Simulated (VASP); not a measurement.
Input of a VASP 6.6.1 run:

Contents of INCAR:

```
SYSTEM = LiHF2
PREC     = Accurate       ! precision mode
ENCUT    = 520            ! plane-wave cutoff, eV
EDIFF    = 1E-6           ! SCF threshold, eV
ISMEAR   = 0              ! smearing method
SIGMA    = 0.05           ! smearing width, eV
LREAL    = .False.        ! projectors in reciprocal space
LASPH    = .True.         ! aspherical terms in the spheres
NELM     = 100            ! most SCF steps
ALGO     = Normal         ! electronic algorithm
ISIF     = 2              ! what is computed and relaxed
LWAVE    = .False.        ! write WAVECAR
LCHARG   = .False.        ! write CHGCAR
GGA      = CA             ! functional
NBANDS   = 17             ! bands
```

Contents of KPOINTS:

```
regular mesh
0
Gamma
  10 10 6
  0 0 0
```

Contents of POSCAR:

```
LiHF2
1.0
    2.4860430577     -1.4431446039     -0.2428736500
    2.4860430577      1.4413636149     -0.2320567442
   -2.8576321075      0.0173332833      4.6222088918
Li H F
1 1 2
Direct
    0.0000000000      0.0000000000      0.0000000000
    0.0000000000      0.0000000000      0.5000000000
    0.1772074550      0.1772074550      0.7624074440
    0.8227925450      0.8227925450      0.2375925560
```

Potentials or basis: VASP PAW LDA potentials, release 64 (Li_sv, H, F).

The run is started by

```console
$ cat potpaw_LDA.64/Li_sv/POTCAR potpaw_LDA.64/H/POTCAR potpaw_LDA.64/F/POTCAR > POTCAR
$ mpirun -np 1 vasp_std > vasp.out
```

Q: What does it give for the largest force?

A: 0.097 eV/Å.

Q: Estimate the band gap on the k mesh.

A: 8.21 eV, indirect (least direct gap 8.44 eV).

Forces in eV/Å, atoms in the order of the input:
```
Li   0.000  0.000  0.000
H    0.000  0.000  0.000
F    0.011  0.017  0.095
F   -0.011 -0.017 -0.095
```

Caveat: the cell differs from its parent crystal (strain +0.0075 x Voigt [0, 0, 0, 1, 0, 0]). A k mesh can miss the band edges.

The LDA single point behind this (4 atoms in its input) needed 1.8 min of wall time on one MPI rank of Intel Xeon Platinum 8259CL (Skylake/Cascade Lake). The host was shared with other jobs, which can slow a run.
